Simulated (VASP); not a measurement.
# Sn (Fd-3m) in VASP: a series of runs

The runs below take Sn through vibrations by perturbation theory, elastic constants, electric field gradients, single point, with PBEsol, RPBE+D4, LDA.

Everything below comes from runs of VASP 6.6.1. Logs are shortened: lines on timing, memory, paths and dates and some standing lists are left out, and cuts for length are marked.

### 1 The cell of the first run

The structure is cubic, space group Fd-3m (No. 227). The conventional cell has a = 6.467 Å, b = 6.467 Å, c = 6.467 Å, α = 90.00°, β = 90.00°, γ = 90.00°. Sn (site symmetry -43m) has 4 Sn at 2.80 Å within 3.7 Å.

This isn't the form of Sn at room conditions, which is tetragonal (white tin).

### 2 Vibrations by perturbation theory, PBEsol

File INCAR:

```
SYSTEM = Sn
  ALGO = Normal
  EDIFF = 1E-8
  ENCUT = 500
  GGA = PS
  GGA_COMPAT = .False.
  IBRION = 8
  ISIF = 2
  ISMEAR = -1
  LASPH = .True.
  LCHARG = .False.
  LREAL = .False.
  LWAVE = .False.
  NBANDS = 21
  NELM = 120
  NSW = 1
  PREC = Accurate
  SIGMA = 0.05
```

File KPOINTS:

```
k-points
0
Gamma
  5 5 5
  0 0 0
```

File POSCAR:

```
Sn
1.0
    0.0000000000      3.2333428000      3.2333428000
    3.2333428000      0.0000000000      3.2333428000
    3.2333428000      3.2333428000      0.0000000000
Sn
2
Direct
    0.7500000000      0.7500000000      0.7500000000
    0.5000000000      0.5000000000      0.5000000000
```

Potentials or basis: VASP PAW PBE potentials, release 64 (Sn_d).

On the command line:

```
$ cat potpaw_PBE.64/Sn_d/POTCAR > POTCAR
$ mpirun -np 1 vasp_std > vasp.out
```

OUTCAR:

```text
SYSTEM = Sn
   EDIFF = 1E-8
   ENCUT = 500
   GGA = PS
   IBRION = 8
   ISIF = 2
   ISMEAR = -1
   LASPH = .True.
   LREAL = .False.
   NELM = 120
   NSW = 1
   PREC = Accurate

 ion  position               nearest neighbor table
   1  0.750  0.750  0.750-   2 2.80   2 2.80   2 2.80   2 2.80
   2  0.500  0.500  0.500-   1 2.80   1 2.80   1 2.80   1 2.80

  LATTYP: Found a face centered cubic cell.
 ALAT       =     6.4666856000

  Lattice vectors:

 A1 = (   0.0000000000,   3.2333428000,   3.2333428000)
 A2 = (   3.2333428000,   0.0000000000,   3.2333428000)
 A3 = (   3.2333428000,   3.2333428000,   0.0000000000)

Analysis of symmetry for initial positions (statically):
=====================================================================
 Subroutine PRICEL returns:
 Original cell was already a primitive cell.

 Routine SETGRP: Setting up the symmetry group for a
 face centered cubic supercell.

 Subroutine GETGRP returns: Found 48 space group operations
 (whereof 24 operations were pure point group operations)
 out of a pool of 48 trial point group operations.

The static configuration has the point symmetry T_d .
 The point group associated with its full space group is O_h .

Analysis of symmetry for dynamics (positions and initial velocities):
=====================================================================
 Subroutine PRICEL returns:
 Original cell was already a primitive cell.

 Routine SETGRP: Setting up the symmetry group for a
 face centered cubic supercell.

 Subroutine GETGRP returns: Found 48 space group operations
 (whereof 24 operations were pure point group operations)
 out of a pool of 48 trial point group operations.

The dynamic configuration has the point symmetry T_d .
 The point group associated with its full space group is O_h .

 Subroutine INISYM returns: Found 48 space group operations
 (whereof 24 operations are pure point group operations),
[... 383 lines left out ...]
  -------------------------------------------------------------------------------------
  Total        0.7134016      0.7134016      0.7134016      0.0000000      0.0000000     -0.0000000
  in kB       16.9067220     16.9067220     16.9067220      0.0000000      0.0000000     -0.0000000
  external PRESSURE =      16.9067220 kB  Pullay stress =       0.0000000 kB

 VOLUME and BASIS-vectors are now :
 -----------------------------------------------------------------------------
  energy-cutoff  :      500.00
  volume of cell :       67.61
      direct lattice vectors                 reciprocal lattice vectors
     0.000000000  3.233342800  3.233342800    -0.154638723  0.154638723  0.154638723
     3.233342800  0.000000000  3.233342800     0.154638723 -0.154638723  0.154638723
     3.233342800  3.233342800  0.000000000     0.154638723  0.154638723 -0.154638723

 POSITION                                       TOTAL-FORCE (eV/Angst)
 -----------------------------------------------------------------------------------
      4.85001      4.85001      4.85001        -0.000000      0.000000     -0.000000
      3.23334      3.23334      3.23334         0.000000     -0.000000      0.000000
 -----------------------------------------------------------------------------------
    total drift:                                0.000000      0.000000      0.000000

  FREE ENERGIE OF THE ION-ELECTRON SYSTEM (eV)
  ---------------------------------------------------
  free  energy   TOTEN  =        -8.3751495179 eV

  energy  without entropy=       -8.3711145862  energy(sigma->0) =       -8.37313205

[... ionic steps 2 to 3 ...]

--------------------------------------- Ionic step        4  -------------------------------------------

 Free energy of the ion-electron system (eV)
  ---------------------------------------------------
  ---------------------------------------------------
  free energy    TOTEN  =        -0.22082317 eV

  energy without entropy =       -0.22082317

------------------------ aborting loop because EDIFF is reached ----------------------------------------

 INTERNAL STRAIN TENSOR  FOR ION    1  DIRECTION 1   (eV/Angst):
 -----------------------------------------------------------------------------
     0.02460  0.00000  0.00000
     0.00000 -0.01070-10.24488
    -0.00000-10.24488 -0.01070

 INTERNAL STRAIN TENSOR FOR ION    2 for displacements in x,y,z  (eV/Angst):
          X           Y           Z          XY          YZ          ZX
  --------------------------------------------------------------------------------
  x     0.00000     0.00000     0.00000     0.00000    10.24488     0.00000
  y     0.00000     0.00000    -0.00000     0.00000     0.00000    10.24488
  z    -0.00000     0.00000     0.00000    10.24488     0.00000     0.00000

 SECOND DERIVATIVES (NOT SYMMETRIZED)
 ------------------------------------
               1X          1Y          1Z          2X          2Y          2Z
  1X    -7.554931    0.000000    0.000000    7.554931    0.000000    0.000000
  1Y     0.000000   -7.554931    0.000000    0.000000    7.554931    0.000000
  1Z     0.000000    0.000000   -7.554931    0.000000    0.000000    7.554931
  2X     7.554931    0.000000    0.000000   -7.554931    0.000000    0.000000
  2Y     0.000000    7.554931    0.000000    0.000000   -7.554931    0.000000
  2Z     0.000000    0.000000    7.554931    0.000000    0.000000   -7.554931

 Eigenvectors and eigenvalues of the dynamical matrix
 ----------------------------------------------------

   1 f  =    5.577471 THz    35.044285 2PiTHz  186.044410 cm-1    23.066557 meV
             X         Y         Z           dx          dy          dz
      4.850014  4.850014  4.850014     0.000000   -0.707107    0.000000
      3.233343  3.233343  3.233343     0.000000    0.707107    0.000000
[... 21 lines left out ...]
   6 f  =    0.000000 THz     0.000000 2PiTHz    0.000000 cm-1     0.000000 meV
             X         Y         Z           dx          dy          dz
      4.850014  4.850014  4.850014     0.000000    0.000000    0.707107
      3.233343  3.233343  3.233343     0.000000    0.000000    0.707107

--------------------------------------------------------------------------------------------------------

 ELASTIC MODULI CONTR FROM IONIC RELAXATION (kBar)
 Direction    XX          YY          ZZ          XY          YZ          ZX
 --------------------------------------------------------------------------------
 XX          -0.0000     -0.0000     -0.0000      0.0000     -0.0000     -0.0000
 YY          -0.0000     -0.0000     -0.0000     -0.0000     -0.0000     -0.0000
 ZZ          -0.0000     -0.0000     -0.0000     -0.0000     -0.0000      0.0000
 XY           0.0000     -0.0000     -0.0000   -329.2370     -0.0000     -0.0000
 YZ          -0.0000     -0.0000     -0.0000     -0.0000   -329.2370     -0.0000
 ZX          -0.0000     -0.0000      0.0000     -0.0000     -0.0000   -329.2370
 --------------------------------------------------------------------------------
```

OSZICAR:

```text
N       E                     dE             d eps       ncg     rms          rms(c)
DAV:   1     0.221352098745E+03    0.22135E+03   -0.14517E+04   425   0.189E+03
DAV:   2     0.147762985415E+02   -0.20658E+03   -0.20319E+03   420   0.426E+02
DAV:   3    -0.775249415753E+01   -0.22529E+02   -0.22400E+02   495   0.136E+02
DAV:   4    -0.846295975598E+01   -0.71047E+00   -0.71018E+00   480   0.272E+01
DAV:   5    -0.848768538807E+01   -0.24726E-01   -0.24725E-01   594   0.494E+00    0.337E+00
[... 24 lines left out ...]
RMM:   9    -0.220822727406E+00    0.17777E-05   -0.35335E-07  2107   0.469E-04    0.447E-05
RMM:  10    -0.220823222617E+00   -0.49521E-06   -0.26463E-07  2221   0.224E-04    0.250E-05
RMM:  11    -0.220823203312E+00    0.19305E-07    0.34764E-08  2204   0.136E-04    0.100E-05
RMM:  12    -0.220823181127E+00    0.22185E-07    0.13699E-07  2331   0.988E-05    0.504E-06
RMM:  13    -0.220823172216E+00    0.89110E-08    0.87434E-08  2315   0.823E-05    0.205E-06
 Linear response finished
```

stdout:

```text
POSCAR found type information on POSCAR Sn
 POSCAR found :  1 types and       2 ions
 scaLAPACK will be used
 -----------------------------------------------------------------------------
|                                                                             |
|                                                                             |
|     You enforced a specific xc type in the INCAR file but a different       |
|     I HOPE YOU KNOW WHAT YOU ARE DOING!                                     |
|                                                                             |
 -----------------------------------------------------------------------------

 LDA part: xc-table for (Slater+PW92), standard interpolation
 POSCAR, INCAR and KPOINTS ok, starting setup
 FFT: planning ... GRIDC
 FFT: planning ... GRID_SOFT
 FFT: planning ... GRID
 WAVECAR not read
 entering main loop
 Linear response reoptimize wavefunctions to high precision
 Linear response DOF=           1
 Linear response progress:
 first order change of Fermi-energy   0.76392E-04
 force on displaced ion       1 direction 1 :  -7.555  -0.000  -0.000
 Linear response finished
```

It took 2.1 min on 1 thread of Intel Xeon 8259CL, shared host; peak memory 0.27 GiB.

Results:

| Property | Result |
| --- | --- |
| Highest phonon frequency at Γ | 186 cm⁻¹ |

Phonon frequencies in cm⁻¹ (negative: imaginary):
```tsv
q point	frequencies
(0.000, 0.000, 0.000)	0 0 0 186 186 186
```

Caveat: the cell stands under pressure or tension, which shifts response properties; the PAW data sets were made with another functional, which shifts forces and pressure a little; spin-orbit coupling is left out, which moves the levels of the heavy elements.

### 3 Elastic constants, PBEsol

File INCAR:

```
PREC     = Accurate       # precision mode
ENCUT    = 600            # plane-wave cutoff, eV
EDIFF    = 1E-8           # SCF threshold, eV
ISMEAR   = -1             # smearing method
SIGMA    = 0.05           # smearing width, eV
LREAL    = F              # projectors in reciprocal space
LASPH    = T              # aspherical terms in the spheres
NELM     = 100            # most SCF steps
ALGO     = Normal         # electronic algorithm
ISIF     = 3              # what is computed and relaxed
LWAVE    = F              # write WAVECAR
LCHARG   = F              # write CHGCAR
GGA      = PS             # functional
NBANDS   = 21             # bands
IBRION   = 6              # ionic algorithm
NFREE    = 2            
POTIM    = 0.015          # step
NSW      = 1              # ionic steps
```

File KPOINTS:

```
Automatic mesh
0
Gamma
  5 5 5
```

POSCAR is that of step 2.

Potentials or basis: VASP PAW PBE potentials, release 64 (Sn_d).

On the command line:

```
$ cat potpaw_PBE.64/Sn_d/POTCAR > POTCAR
$ mpirun -np 1 vasp_std > vasp.out
```

Run time: 20 min. Hardware: 1 thread of Intel Xeon 8259CL, shared host; peak memory 0.3 GiB.

Results (log left out):

| Property | Result |
| --- | --- |
| Elastic constants C11, C12, C44 | 70, 39, 9 GPa |
| Voigt bulk modulus | 50 GPa |
| Highest phonon frequency at Γ | 186 cm⁻¹ |

Phonon frequencies in cm⁻¹ (negative: imaginary):
```tsv
q point	frequencies
(0.000, 0.000, 0.000)	0 0 0 186 186 186
```

Elastic tensor in Voigt notation (GPa, in the Cartesian axes of the cell as first typed):
```
70 39 39  0  0  0
39 70 39  0  0  0
39 39 70  0  0  0
 0  0  0  9  0  0
 0  0  0  0  9  0
 0  0  0  0  0  9
```

Clamped-ion elastic tensor (GPa):
```
70 39 39  0  0  0
39 70 39  0  0  0
39 39 70  0  0  0
 0  0  0 44  0  0
 0  0  0  0 44  0
 0  0  0  0  0 44
```

Note on the elastic constants: the cell is under a pressure of 1.7 GPa, the mean of the first three numbers on the first "in kB" line of OUTCAR. That line isn't among those quoted here. VASP's IBRION = 6 tables leave the pressure out of the nine constants of the upper-left block (C11, C12, …, C33). This is a convention, and it matters only for a stressed cell: the moduli and the test of stability need the slopes of stress against strain, which include it. So 1.7 GPa was added to those nine, and the others, such as C44, are unchanged. That makes C11 70 GPa in place of 68, and the Voigt bulk modulus 50 GPa in place of 48.

Caveat: the cell is under stress, which shifts elastic constants; the PAW data sets were made with another functional, which shifts forces and pressure a little; spin-orbit coupling is left out, which moves the levels of the heavy elements.

(Continued in part 2 of 2.)
